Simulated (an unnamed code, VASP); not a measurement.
## Two plane-wave programs on BaTeH6

```
CELL_PARAMETERS angstrom
0.00000 4.53436 4.53436
4.53436 0.00000 4.53436
4.53436 4.53436 0.00000
ATOMIC_POSITIONS crystal
Ba 0.50000 0.50000 0.50000
Te 0.00000 0.00000 0.00000
H 0.78755 0.21245 0.21245
H 0.21245 0.78755 0.78755
H 0.21245 0.78755 0.21245
H 0.78755 0.21245 0.78755
H 0.21245 0.21245 0.78755
H 0.78755 0.78755 0.21245
```

Alike in both runs: task single point; functional r2SCAN; dispersion rVV10; k mesh 6 × 6 × 6; occupations fermi-dirac, width 0.03 eV; no spin polarisation.

```csv
,VASP,unnamed code
version,VASP 6.6.1,unnamed code
potentials or method,"VASP PAW PBE potentials, release 64 (Ba_sv, Te, H)","plane waves, PAW"
plane-wave cutoff (eV),520,500
valence electrons in the cell,22,32
```

```csv
,VASP,unnamed code,unnamed code less VASP
gap on the k mesh at the Fermi level (eV),1.56,1.58,+0.023
pressure (GPa),0.1,0.0,-0.10
rms of the force components (eV/Å),0.009,0.001,-0.0077
```

VASP's potentials were made for PBE, not for r2SCAN. Atom by atom the forces differ by 0.009 eV/Å (rms over components). VASP's potentials hold 22 valence electrons a cell and the unnamed code's 32, so a difference there can come from the potentials and not from the codes.

Neither program's run includes spin-orbit coupling.

Time and hardware:

|  | VASP | unnamed code |
| --- | --- | --- |
| wall time | not given | 7.6 s |
| run on | 1 core | 4 threads |
| processor | Intel Xeon 6975P-C (Granite Rapids) | Arm Neoverse V1 |
| launch command | `mpirun -np 1 vasp_std > vasp.out` | `dft run input.yaml --threads 4 --pin off --max-ram 4608MiB --backend cpu --events-out ev --progress --plain --runs-dir out` |

Each time is that of a single run on a shared host, so it is rough. A time includes anything else that the run computed. The unnamed code was a development build. These times show the scale of the cost.
